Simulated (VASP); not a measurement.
Crystal: AlRu.

```
Al Ru
1.0
     2.99160    0.00000    0.00000
     0.00000    2.99160    0.00000
     0.00000    0.00000    2.99160
Al Ru
1 1
Direct
  0.00000 0.00000 0.00000
  0.50000 0.50000 0.50000
```

Base run:

| Property | Result |
| --- | --- |
| Program | VASP 6.6.1 |
| Functional | PBE |
| Potentials or basis | VASP PAW PBE potentials, release 64 (Al, Ru_pv) |
| Cutoff | 400 eV |
| k mesh | 16 × 16 × 16 |
| Occupations | fermi-dirac, width 0.05 eV |
| Spin | no spin polarisation |

Its results: band gap on the k mesh zero (an odd number of electrons rules out a gap without spin polarisation); pressure 2.1 GPa.

Task: The run is repeated on the same cell with these changes: functional from PBE to r2SCAN; cutoff from 400 eV to 440 eV. What comes out?

Result: Band gap on the k mesh zero (an odd number of electrons rules out a gap without spin polarisation); pressure -2.0 GPa.

Caveats: the PAW data sets were made with another functional, which shifts forces and pressure a little (at least some runs).

Cost: of two timed runs behind this (inputs of 2 atoms), the shorter needed 32 s of wall time and the longer 81 s, on one MPI rank of Intel Xeon (Emerald Rapids) or Intel Xeon 8481C. Launch command: `mpirun -np 1 vasp_std > vasp.out`. The hosts were shared with other jobs.
